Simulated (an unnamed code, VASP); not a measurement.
InP: VASP beside the unnamed code

POSCAR

```
InP
1.0
    0.0000000000      2.9537876506      2.9537876506
    2.8060982681      0.0000000000      2.9537876506
    2.8060982681      2.9537876506      0.0000000000
In P
1 1
Direct
    0.0000000000      0.0000000000      0.0000000000
    0.2500000000      0.2500000000      0.2500000000
```

File INCAR.step1:

```
ALGO = Normal
EDIFF = 1E-5
ENCUT = 520
GGA = PE
ISIF = 2
ISMEAR = 0
KPAR = 4
LASPH = True
LCHARG = False
LREAL = False
LWAVE = True
NBANDS = 16
NELM = 100
PREC = Accurate
SIGMA = 0.01
```

INCAR.step2

```
ALGO = Normal
EDIFF = 1E-6
ENCUT = 520
GGA = PE
HFSCREEN = 0.2079
ISIF = 2
ISMEAR = 0
ISTART = 1
KPAR = 4
LASPH = True
LCHARG = False
LHFCALC = True
LREAL = False
LWAVE = False
NBANDS = 16
NELM = 100
PREC = Accurate
PRECFOCK = Normal
SIGMA = 0.01
```

KPOINTS

```
k-points
0
Gamma
  6 6 6
```

Input for the unnamed code:

```yaml
crystal:
  lattice:
    - [0.0, 2.9537876506, 2.9537876506]
    - [2.8060982681, 0.0, 2.9537876506]
    - [2.8060982681, 2.9537876506, 0.0]
  atoms:
    - { symbol: In, position: [0.0, 0.0, 0.0] }
    - { symbol: P, position: [0.25, 0.25, 0.25] }
kpoints:
  mp_grid: { grid: [6, 6, 6] }
  band_path:
    path:
      - [0.0, 0.0, 0.0]
      - [-0.5, -0.5, 0.0]
      - [-0.375, -0.375, 0.25]
      - [-0.375, 0.0, 0.375]
      - [0.0, 0.0, 0.5]
      - [-0.5, -0.25, 0.25]
    npoints: 1
hamiltonian:
  xc: hse06
scf:
  occupations: { method: fixed }
  n_extra_bands: 4
output:
  forces: true
  stress: true
  eigenvalues: true
```

Change from the starting cell: uniaxial_x strain -5.0%.

Alike in both runs: task single point; functional HSE06; k mesh 6 × 6 × 6; no spin polarisation.

|  | VASP | unnamed code |
| --- | --- | --- |
| version | VASP 6.6.1 | unnamed code |
| potentials or method | VASP PAW PBE potentials, release 64 (In_d, P) | plane waves, PAW |
| plane-wave cutoff (eV) | 520 | 420 |
| occupations | gaussian, width 0.01 eV | fixed |
| valence electrons in the cell | 18 | 18 |

|  | VASP | unnamed code | unnamed code less VASP |
| --- | --- | --- | --- |
| gap on the k mesh at the Fermi level (eV) | 1.50 | 1.50 | +0.002 |
| pressure (GPa) | 3.5 | 3.6 | +0.18 |
| traceless stress, the component that is largest in VASP (GPa) | 1.38 | 1.37 | -0.005 |

The unnamed code's warnings: stress exchange threshold loose, stress scf threshold loose.

Run times:

|  | VASP | unnamed code |
| --- | --- | --- |
| wall time | not given | 67 s |
| run on | 4 cores (one MPI rank each) | 2 threads |
| processor | virtual AMD Turin | Arm Neoverse V2 |
| launch command | `mpirun -np 4 vasp_std > vasp.out` | `dft run input.yaml --threads 2 --pin off --max-ram 2211MiB --backend cpu --events-out ev --progress --plain --runs-dir out` |

Each run was timed once on a host shared with other jobs, which can slow it. A time includes anything else that the run computed. The unnamed code was a development build.
